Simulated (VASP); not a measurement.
A run of VASP 6.6.1 is set up as follows.

The input INCAR:

```
SYSTEM = MgO
ALGO     = Normal         ! electronic algorithm
EDIFF    = 1E-6           ! SCF threshold, eV
ENCUT    = 840            ! plane-wave cutoff, eV
GGA      = CA             ! functional
GGA_COMPAT= .FALSE.      
ISIF     = 2              ! what is computed and relaxed
ISMEAR   = 0              ! smearing method
LASPH    = .TRUE.         ! aspherical terms in the spheres
LCHARG   = .FALSE.        ! write CHGCAR
LREAL    = .FALSE.        ! projectors in reciprocal space
LWAVE    = .FALSE.        ! write WAVECAR
NBANDS   = 15             ! bands
NELM     = 120            ! most SCF steps
PREC     = Accurate       ! precision mode
SIGMA    = 0.01           ! smearing width, eV
```

KPOINTS

```
k-points
0
G
  9 9 9
  0 0 0
```

The input POSCAR:

```
MgO
1.0
    0.0000000000      2.1085000000      2.1085000000
    2.1085000000      0.0000000000      2.1085000000
    2.1085000000      2.1085000000      0.0000000000
Mg O
1 1
Direct
    0.0000000000      0.0000000000      0.0000000000
    0.5000000000      0.5000000000      0.5000000000
```

Potentials or basis: VASP PAW LDA potentials, release 64 (Mg_sv, O).

Command:

```bash
$ cat potpaw_LDA.64/Mg_sv/POTCAR potpaw_LDA.64/O/POTCAR > POTCAR
$ mpirun -np 1 vasp_std > vasp.out
```

**Question.** What does it give for the band gap on the k mesh?

**Answer.** 4.63 eV.

**Question.** What does it give for the pressure?

**Answer.** -6.1 GPa.

Caveat: the cell stands under tension. LDA gaps usually lie below the measured ones, often by a third to a half.

Timing: the LDA single point behind this (2 atoms in its input) took 12 s of wall time on one MPI rank of Intel Xeon Platinum 8488C (Sapphire Rapids). The host was shared with other jobs, which can slow a run.
